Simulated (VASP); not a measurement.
Wanted: the native input for a VASP 6.6.1 run.

| Quantity | Value |
| --- | --- |
| Task | single point |
| Functional | PBE |
| Potentials or basis | VASP PAW PBE potentials, release 64 (Pa, Si) |
| Cutoff | 520 eV |
| k mesh | 6 × 6 × 6 |
| Occupations | gaussian, width 0.05 eV |
| Spin | collinear spin |
| Starting moments | [2.0, 2.0, 0.0, 0.0, 0.0, 0.0] μB |
| Dipole correction | no |
| Further INCAR settings | ALGO = Normal; EDIFF = 1e-06; NBANDS = 34 |

The structure of PaSi2 lies in POSCAR:

```
PaSi2
1.0
   -2.0734091098      2.0734091098      7.2091922175
    2.0734091098     -2.0734091098      7.2091922175
    2.0734091098      2.0734091098     -7.2091922175
Pa Si
2 4
Direct
    0.0000000000      0.0000000000      0.0000000000
    0.7500000000      0.2500000000      0.5000000000
    0.4165000000      0.4165000000      0.0000000000
    0.1665000000      0.6665000000      0.5000000000
    0.3335000000      0.8335000000      0.5000000000
    0.5835000000      0.5835000000      0.0000000000
```

One way to write it, as run:

INCAR

```
PREC = Accurate ; ENCUT = 520
EDIFF = 1E-6 ; ISMEAR = 0
SIGMA = 0.05 ; LREAL = False
LASPH = True ; NELM = 150
ALGO = Normal ; ISIF = 2
LWAVE = False ; LCHARG = False
ISPIN = 2 ; MAGMOM = 2 2 0 0 0 0
LORBIT = 11 ; LMAXMIX = 6
GGA = PE ; NBANDS = 34
```

KPOINTS

```
regular mesh
0
Gamma
  6 6 6
```

Potentials or basis: VASP PAW PBE potentials, release 64 (Pa, Si).

Run with:

```console
$ cat potpaw_PBE.64/Pa/POTCAR potpaw_PBE.64/Si/POTCAR > POTCAR
$ mpirun -np 1 vasp_std > vasp.out
```

Results of the run:

```yaml
Pressure: -10.7 GPa
Largest_force: 0.037 eV/Å
Band_gap_on_the_k_mesh: zero (filled and empty bands overlap)
Net_moment: 0.00 μB per cell
Valence_electrons_inside_the_program's_atomic_spheres: Pa 10.43; Si 1.64
```

Caveat: the cell stands under tension; spin-orbit coupling is left out, which moves the levels of the heavy elements.

It took 6.5 min on 1 thread of Intel(R) Xeon(R) 6975P-C (Granite Rapids), with other jobs on the host, peak memory 0.75 GiB.
